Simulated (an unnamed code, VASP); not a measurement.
## Zr: VASP beside the unnamed code

```xyz
4
Lattice="3.3362 0.0000 0.0000 -1.6681 2.8892 0.0000 0.0000 0.0000 10.8469" Properties=species:S:1:pos:R:3 pbc="T T T"
Zr   -1.6681    2.8892    0.0000
Zr   -1.6681    2.8892    5.4234
Zr    0.0000    1.9262    2.7117
Zr    1.6681    0.9631    8.1352
```

Alike in both runs: task single point; functional BLYP; k mesh 13 × 13 × 4; occupations fermi-dirac, width 0.1 eV; no spin polarisation.

```csv
,VASP,unnamed code
version,VASP 6.6.1,unnamed code
potentials or method,"VASP PAW PBE potentials, release 64 (Zr_sv)","plane waves (420 eV) with PAW, scalar-relativistic"
plane-wave cutoff (eV),520,420
valence electrons in the cell,48,48
```

```csv
,VASP,unnamed code,unnamed code less VASP
pressure (GPa),-5.6,-5.7,-0.11
"traceless stress, the component that is largest in VASP (GPa)",-0.27,-0.29,-0.023
```

VASP's potentials were made for PBE, not for BLYP. The functional is the same, so the differences come from potentials, cutoffs and numerics.

Time and hardware:

|  | VASP | unnamed code |
| --- | --- | --- |
| wall time | not given | 6.8 s |
| run on | 1 core | 2 threads |
| processor | Intel Xeon Platinum 8488C (Sapphire Rapids) | Arm Neoverse V1 |
| launch command | `mpirun -np 1 vasp_std > vasp.out` | `dft run input.yaml --threads 2 --pin off --max-ram 5120MiB --backend cpu --events-out ev --progress --plain --runs-dir out` |

Each time is that of a single run on a host shared with other jobs, which can slow it. A time includes anything else that the run computed. The unnamed code was a development build. These times show the scale of the cost.
